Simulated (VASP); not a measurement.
Mg3TiCu4: single point with PBE

The system is Mg3TiCu4.

```xyz
8
Lattice="0.0005 0.0007 3.1536 6.2766 0.0002 -0.0008 0.0002 6.2767 -0.0011" Properties=species:S:1:pos:R:3 pbc="T T T"
Mg    0.0000    0.0003    1.5769
Mg    3.1390    0.0005    1.5764
Mg    6.2771    3.1390    1.5754
Ti    3.1382    3.1387    1.5758
Cu    4.6120    4.6117   -0.0015
Cu    1.6643    1.6640   -0.0005
Cu    1.6648    4.6129   -0.0011
Cu    4.6123    1.6652   -0.0009
```

```json
{
  "Program": "VASP 6.6.1",
  "Task": "single point",
  "Functional": "PBE",
  "Potentials or basis": "VASP PAW PBE potentials, release 64 (Mg, Ti_sv, Cu)",
  "Cutoff": "520 eV",
  "k mesh": "8 × 4 × 4",
  "Occupations": "gaussian, width 0.2 eV",
  "Spin": "no spin polarisation",
  "Dipole correction": "no",
  "Further INCAR settings": "ALGO = Fast; EDIFF = 1e-06; NBANDS = 41"
}
```

```
Pressure               : 0.0 GPa
Largest force          : 0.024 eV/Å
Band gap on the k mesh : zero (bands 31 and 32 overlap by 1.43 eV)
```

Forces on the atoms (eV/Å):
```
Mg   0.000  0.000  0.000
Mg   0.000  0.000  0.000
Mg   0.000  0.000  0.000
Ti   0.000  0.000  0.000
Cu   0.017  0.017  0.000
Cu  -0.016 -0.016  0.000
Cu  -0.017  0.016  0.000
Cu   0.016 -0.017  0.000
```

Stress tensor (GPa, compression positive):
```
 0.01  0.00  0.00
 0.00  0.01  0.00
 0.00  0.00 -0.16
```

Levels at points of the mesh, in eV from the Fermi level:
| k point | band 27 | band 28 | band 29 | band 30 | band 31 | band 32 | band 33 | band 34 | band 35 | band 36 |
| --- | --- | --- | --- | --- | --- | --- | --- | --- | --- | --- |
| (0.00, 0.00, 0.00) | -2.47 | -2.02 | -2.02 | -0.78 | -0.64 | -0.64 | 0.39 | 1.44 | 1.53 | 1.53 |
| (0.50, 0.00, 0.00) | -1.21 | -1.21 | -0.97 | -0.67 | -0.67 | -0.39 | -0.12 | 0.72 | 1.21 | 1.21 |
| (0.00, 0.50, 0.00) | -2.39 | -1.99 | -1.98 | -1.87 | -0.21 | 0.69 | 0.93 | 1.50 | 1.56 | 1.72 |
| (0.50, 0.50, 0.00) | -2.00 | -1.91 | -1.20 | -0.84 | -0.80 | 0.49 | 0.51 | 0.79 | 0.80 | 1.92 |
| (0.00, 0.00, 0.50) | -2.39 | -1.99 | -1.98 | -1.87 | -0.21 | 0.69 | 0.93 | 1.50 | 1.56 | 1.72 |
| (0.50, 0.00, 0.50) | -2.00 | -1.91 | -1.20 | -0.84 | -0.80 | 0.49 | 0.51 | 0.79 | 0.80 | 1.92 |
| (0.00, 0.50, 0.50) | -2.87 | -2.81 | -0.42 | 0.08 | 0.12 | 1.53 | 1.53 | 1.85 | 1.89 | 1.89 |
| (0.50, 0.50, 0.50) | -1.89 | -1.61 | -1.53 | -1.45 | -1.08 | -1.08 | 0.85 | 0.92 | 0.92 | 1.88 |

It took 4.2 min on 1 thread of Intel(R) Xeon(R) 6975P-C (Granite Rapids), with other jobs on the host, peak memory 0.45 GiB.
